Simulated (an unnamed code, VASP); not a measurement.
**LiBr in VASP and in the unnamed code**

INCAR

```
SYSTEM = LiBr
  PREC = Accurate
  ENCUT = 750
  EDIFF = 1E-7
  ISMEAR = -1
  SIGMA = 0.08
  LREAL = .FALSE.
  LASPH = .TRUE.
  NELM = 120
  ALGO = Normal
  ISIF = 3
  LWAVE = .FALSE.
  LCHARG = .FALSE.
  GGA = PE
  IBRION = 2
  NSW = 100
  EDIFFG = -0.005
  GGA_COMPAT = .FALSE.
  NELMIN = 4
```

The input KPOINTS:

```
regular mesh
0
G
  12 12 12
  0 0 0
```

Contents of POSCAR:

```
LiBr
1.0
    0.0000000000      2.4572554004      2.4572554004
    2.4572554004      0.0000000000      2.4572554004
    2.4572554004      2.4572554004      0.0000000000
Li Br
1 1
Direct
    0.0000000000      0.0000000000      0.0000000000
    0.5000000000      0.5000000000      0.5000000000
```

Input for the unnamed code:

```yaml
crystal:
  lattice:
    - [0.0, 2.4572554004, 2.4572554004]
    - [2.4572554004, 0.0, 2.4572554004]
    - [2.4572554004, 2.4572554004, 0.0]
  atoms:
    - { symbol: Li, position: [0.0, 0.0, 0.0] }
    - { symbol: Br, position: [0.5, 0.5, 0.5] }
kpoints:
  mp_grid: { grid: [12, 12, 12] }
scf:
  occupations: { method: fermi_dirac, width: 0.08 }
hamiltonian:
  xc: pbe
  pseudopotentials: { kind: paw }
output:
  forces: true
  stress: true
relax:
  f_tol: 0.005
  max_steps: 80
  cell: {}
```

Alike in both runs: task relaxation of cell and atoms; functional PBE; k mesh 12 × 12 × 12; occupations fermi-dirac, width 0.08 eV; no spin polarisation.

|  | VASP | unnamed code |
| --- | --- | --- |
| version | VASP 6.6.1 | unnamed code |
| potentials or method | VASP PAW PBE potentials, release 64 (Li_sv, Br) | PAW with the unnamed code's default frozen-core files, scalar-relativistic |
| plane-wave cutoff (eV) | 750 | 420 |
| valence electrons in the cell | 10 | 10 |

The unnamed code gave:

```
relaxed volume (Å³/atom)                                        : 20.91
relaxed length of the cell vector where the two differ most in proportion (Å) : 3.896
```

Problem. Which values does VASP return?

Solution. Relaxed volume (Å³/atom): 20.89; relaxed length of the cell vector where the two differ most in proportion (Å): 3.895.

Noted on VASP's run: the volume moved by over 15 %.
